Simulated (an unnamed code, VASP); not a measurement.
# One calculation of EuNi, two programs

Contents of INCAR:

```
ALGO = Normal
EDIFF = 1E-6
ENCUT = 520
GGA = PE
GGA_COMPAT = F
ISIF = 2
ISMEAR = -1
ISPIN = 2
LASPH = T
LCHARG = T
LELF = T
LMAXMIX = 6
LORBIT = 11
LREAL = F
LVHAR = T
LWAVE = F
MAGMOM = 7 1
NBANDS = 24
NELM = 200
PREC = Accurate
SIGMA = 0.1
```

File KPOINTS:

```
k-points
0
Gamma
  1 1 1
```

The input POSCAR:

```
EuNi
1.0
    9.0000000000      0.0000000000      0.0000000000
    0.0000000000      9.6000000000      0.0000000000
    0.0000000000      0.0000000000     10.1000000000
Eu Ni
1 1
Direct
    0.3000000000      0.4000000000      0.3000000000
    0.3100000000      0.4000000000      0.5600000000
```

Input for the unnamed code:

```yaml
crystal:
  lattice:
    - [9, 0, 0]
    - [0, 9.6, 0]
    - [0, 0, 10.1]
  atoms:
    - { symbol: Eu, position: [0.3, 0.4, 0.3], spin: 7 }
    - { symbol: Ni, position: [0.31, 0.4, 0.56], spin: 1 }
hamiltonian:
  xc: pbe
  pseudopotentials: { kind: paw, source: dft }
magnetization:
  spin_polarized: true
kpoints:
  mp_grid: { grid: [1, 1, 1], shift: [0, 0, 0] }
scf:
  occupations: { method: fermi_dirac }
  convergence: { dm_fallback: { after: 1, dr2: "1e-12 eV" } }
```

Alike in both runs: task single point; functional PBE; k mesh 1 × 1 × 1; collinear spin.

```csv
,VASP,unnamed code
version,VASP 6.6.1,unnamed-code development build
potentials or method,"VASP PAW PBE potentials, release 64 (Eu, Ni), cutoff 520 eV",scalar-relativistic
occupations,"fermi-dirac, width 0.1 eV",fermi-dirac
```

The unnamed code gave:

- net moment per atom (μB): 3.50
- size of the moment on the site where the two differ most (μB): 6.88

Q: What did VASP give for the same quantities?

A: net moment per atom (μB): 3.50; size of the moment on the site where the two differ most (μB): 6.83.

Site moments also hang on the region over which each program counts them. The unnamed code's warnings: seeded moment not kept.

Neither program's run includes spin-orbit coupling.
